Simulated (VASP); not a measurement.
Runs of VASP 6.6.1 on Te. The structure is that of space group P6_3/mmc (No. 194), or close to it. The cells are those of the table. This isn't the form of Te at room conditions, which is trigonal, of chains.

```csv
task,cell,k mesh,cutoff (eV),gap on the mesh (eV),pressure (GPa)
single point,"a = 3.940, b = 3.940, c = 4.225 Å, angles 90.0, 90.0, 120.0°, 2 atoms",10 × 10 × 8,520,none,(a)
single point,"a = 4.111, b = 4.111, c = 4.409 Å, angles 90.0, 90.0, 120.0°, 2 atoms",10 × 10 × 8,520,none,-0.2
single point,"a = 4.269, b = 4.269, c = 4.579 Å, angles 90.0, 90.0, 120.0°, 2 atoms",10 × 10 × 8,520,none,-4.0
single point,"a = 4.165, b = 4.165, c = 4.467 Å, angles 90.0, 90.0, 120.0°, 2 atoms",10 × 10 × 8,520,none,-1.8
single point,"a = 4.056, b = 4.056, c = 4.350 Å, angles 90.0, 90.0, 120.0°, 2 atoms",10 × 10 × 8,520,none,1.9
single point,"a = 3.998, b = 3.998, c = 4.288 Å, angles 90.0, 90.0, 120.0°, 2 atoms",10 × 10 × 8,520,none,(b)
single point,"a = 4.218, b = 4.218, c = 4.524 Å, angles 90.0, 90.0, 120.0°, 2 atoms",10 × 10 × 8,520,none,-3.0
single point,"a = 4.111, b = 4.111, c = 4.409 Å, angles 90.0, 90.0, 120.0°, 2 atoms",11 × 11 × 6,520,none,0.0
relaxation of cell and atoms,"relaxed from a = 3.442, b = 3.442, c = 5.621 Å, angles 90.0, 90.0, 120.0°, 2 atoms",11 × 11 × 6,600,none,0.0
```

Alike in all rows: level revPBE; potentials or basis VASP PAW PBE potentials, release 64 (Te); no spin polarisation; smearing fermi-dirac 0.1 eV.

Question: Estimate the missing entries.

Answer: (a) 7.6; (b) 4.4.

Caveats: the PAW data sets were made with another functional, which shifts forces and pressure a little; spin-orbit coupling is left out, which moves the levels of the heavy elements; the cell stands under pressure (at least some runs); the cell stands under tension (at least some runs); a cell axis changed by over 15 % at a fixed basis, so the end point is rough (at least some runs).

A k mesh can miss the band edges, and the runs leave out spin-orbit coupling on Te.

A gap of «none» marks levels without a gap at the run's occupations.

Wall-clock times with 2 atoms in the input: revPBE single point (8 runs), 14 to 22 s each; revPBE cell relaxation, 2.7 min. They ran on one MPI rank of Intel Xeon 6975P-C (Granite Rapids). Launch command: `mpirun -np 1 vasp_std > vasp.out`. This isn't a like-for-like benchmark. The hosts were shared with other jobs, which can slow a run.
